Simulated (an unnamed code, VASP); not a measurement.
**One calculation of KBr, two programs**

INCAR

```
PREC = Accurate ; ENCUT = 520
EDIFF = 1E-6 ; ISMEAR = -1
SIGMA = 0.02 ; LREAL = False
LASPH = True ; NELM = 60
ALGO = Normal ; ISIF = 2
LWAVE = False ; LCHARG = False
GGA = PE ; NBANDS = 15
```

KPOINTS

```
regular mesh
0
Gamma
  6 6 6
```

File POSCAR:

```
KBr
1.0
    0.0000000000      3.7332965328      3.5998073333
    3.7332965328      0.0000000000      3.5998073333
    3.7332965328      3.7332965328      0.0000000000
K Br
1 1
Direct
    0.0000000000      0.0000000000      0.0000000000
    0.2500000000      0.2500000000      0.2500000000
```

Input for the unnamed code:

```yaml
crystal:
  lattice:
    - [0.0, 3.7332965328, 3.5998073333]
    - [3.7332965328, 0.0, 3.5998073333]
    - [3.7332965328, 3.7332965328, 0.0]
  atoms:
    - { symbol: K, position: [0.0, 0.0, 0.0] }
    - { symbol: Br, position: [0.25, 0.25, 0.25] }
kpoints:
  mp_grid: { grid: [6, 6, 6] }
  band_path:
    path:
      - [0.0, 0.0, 0.0]
      - [-0.5, -0.5, 0.0]
      - [-0.375, -0.375, 0.25]
      - [-0.375, 0.0, 0.375]
      - [0.0, 0.0, 0.5]
      - [-0.5, -0.25, 0.25]
    npoints: 1
hamiltonian:
  xc: pbe
scf:
  occupations: { method: fermi_dirac, width: 0.02 }
  n_extra_bands: 4
output:
  forces: true
  stress: true
  eigenvalues: true
```

Change from the starting cell: epitaxial_xy strain +1.2%.

Alike in both runs: task single point; functional PBE; k mesh 6 × 6 × 6; occupations fermi-dirac, width 0.02 eV; no spin polarisation.

|  | VASP | unnamed code |
| --- | --- | --- |
| version | VASP 6.6.1 | unnamed code |
| potentials or method | VASP PAW PBE potentials, release 64 (K_sv, Br) | plane waves, PAW |
| plane-wave cutoff (eV) | 520 | 420 |
| valence electrons in the cell | 16 | 16 |

VASP gave:

| Property | Result |
| --- | --- |
| gap on the k mesh at the Fermi level (eV) | 4.26 |
| pressure (GPa) | 0.3 |

Problem. What did the unnamed code give for the same quantities?

Solution. gap on the k mesh at the Fermi level (eV): 4.27; pressure (GPa): 0.2.

With one functional, cell and mesh, what is left measures potentials, basis and numerics.

Time and hardware:

- unnamed code: 0.72 s of wall time on 4 threads (processor not recorded), started by `dft run input.yaml --threads 4 --pin off --max-ram 3686MiB --backend cpu --events-out ev --progress --plain --runs-dir out`.

Each time is that of a single run on a shared host, so it is rough. A time includes anything else that the run computed. The unnamed code was a development build. These times show the scale of the cost.
